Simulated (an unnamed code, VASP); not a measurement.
## Two plane-wave programs on AgCl

File POSCAR:

```
AgCl
1.0
    3.8367216266      0.0000000000      0.1896927881
    0.0000000000      3.8411986884      0.0000000000
   -0.2674379203      0.0000000000      5.4244848573
Ag Cl
2 2
Direct
    0.2500548793      0.2500000000      0.2500031844
    0.7499451207      0.7500000000      0.7499968156
    0.7500376913      0.7500000000      0.2499964649
    0.2499623087      0.2500000000      0.7500035351
```

The input INCAR.step1:

```
SYSTEM = AgCl
ALGO = Normal ; EDIFF = 1E-4
ENCUT = 520 ; GGA = PE
ISMEAR = 0 ; LASPH = .True.
LCHARG = .False. ; LREAL = .False.
LWAVE = .True. ; NBANDS = 26
NELM = 80 ; PREC = Accurate
SIGMA = 0.01
```

Contents of INCAR.step2:

```
SYSTEM = AgCl
ALGO = Normal ; EDIFF = 1E-6
ENCUT = 520 ; ISIF = 2
ISMEAR = 0 ; ISTART = 1
LASPH = .True. ; LCHARG = .True.
LELF = .True. ; LMIXTAU = .True.
LREAL = .False. ; LVHAR = .True.
LWAVE = .False. ; METAGGA = R2SCAN
NBANDS = 26 ; NELM = 80
PREC = Accurate ; SIGMA = 0.01
```

File KPOINTS:

```
k-points
0
Gamma
  6 6 4
  0 0 0
```

Input for the unnamed code:

```yaml
crystal:
  lattice:
    - [3.8367216266, 0.0, 0.1896927881]
    - [0.0, 3.8411986884, 0.0]
    - [-0.2674379203, 0.0, 5.4244848573]
  atoms:
    - { symbol: Ag, position: [0.2500548793, 0.25, 0.2500031844] }
    - { symbol: Ag, position: [0.7499451207, 0.75, 0.7499968156] }
    - { symbol: Cl, position: [0.7500376913, 0.75, 0.2499964649] }
    - { symbol: Cl, position: [0.2499623087, 0.25, 0.7500035351] }
kpoints:
  mp_grid: { grid: [6, 6, 4] }
hamiltonian:
  xc: r2scan
scf:
  occupations: { method: fixed }
  n_extra_bands: 5
output:
  forces: true
  stress: true
  eigenvalues: true
```

Alike in both runs: task single point; functional r2SCAN; k mesh 6 × 6 × 4; no spin polarisation.

|  | VASP | unnamed code |
| --- | --- | --- |
| version | VASP 6.6.1 | unnamed code |
| potentials or method | VASP PAW PBE potentials, release 64 (Ag, Cl) | plane waves, PAW |
| plane-wave cutoff (eV) | 520 | 500 |
| occupations | gaussian, width 0.01 eV | fixed |
| valence electrons in the cell | 36 | 52 |

```csv
,VASP,unnamed code,unnamed code less VASP
gap on the k mesh at the Fermi level (eV),1.43,1.48,+0.054
pressure (GPa),3.6,3.7,+0.07
```

VASP's potentials were made for PBE, not for r2SCAN. VASP's potentials hold 36 valence electrons a cell and the unnamed code's 52, so a difference there can come from the potentials and not from the codes.

Time and hardware:

- unnamed code: 7.1 s of wall time on 2 threads of an Arm Neoverse V2, started by `dft run input.yaml --threads 2 --pin off --max-ram 2764MiB --backend cpu --events-out ev --progress --plain --runs-dir out`.

Each run was timed once on a shared host, so it is rough. A run may also have computed things that aren't shown. The unnamed code was a development build.
